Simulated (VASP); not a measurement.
Runs of VASP 6.6.1 on SiC. It takes space group P6_3mc (No. 186, hexagonal). The conventional cell has a = 3.075 Å, b = 3.075 Å, c = 5.048 Å, α = 90.00°, β = 90.00°, γ = 120.00°. Within 2.5 Å of Si (site symmetry 3m) lie 4 C at 1.88 to 1.90 Å. C (site symmetry 3m) has 4 Si at 1.88 to 1.90 Å within 2.5 Å. 

| level | potentials or basis | k mesh | gap on the mesh (eV) | pressure (GPa) | largest force (eV/Å) |
| --- | --- | --- | --- | --- | --- |
| PBE | VASP PAW PBE potentials, release 64 (Si, C) | 6 × 6 × 4 | 2.27 | (b) | - |
| PBE | VASP PAW PBE potentials, release 64 (Si, C) | 6 × 6 × 2 | 2.27 | 3.4 | 0.03 |
| LDA | VASP PAW LDA potentials, release 64 (Si, C) | 6 × 6 × 2 | 2.14 | -3.8 | 0.04 |
| PBEsol | VASP PAW PBE potentials, release 64 (Si, C) | 6 × 6 × 2 | (a) | 0.4 | 0.03 |

Alike in all rows: task single point; no spin polarisation; cell as given; cutoff (eV) 600; smearing gaussian 0.01 eV.

**Question.** Estimate the missing entries.

**Answer.** (a) 2.11; (b) 3.3.

Caveats: some runs use coarse meshes; the PAW data sets were made with another functional, which shifts forces and pressure a little (some runs).

A k mesh can miss the band edges.

Wall times with 4 atoms in the input: LDA single point, 7.6 s; PBEsol single point, 8.8 s; PBE single point (2 runs), 8.9 to 13 s each. They ran on one MPI rank of Intel Xeon Platinum 8559C (Emerald Rapids). Launch command: `mpirun -np 1 vasp_std > vasp.out`. This isn't a like-for-like benchmark. The hosts were shared with other jobs, which can slow a run.
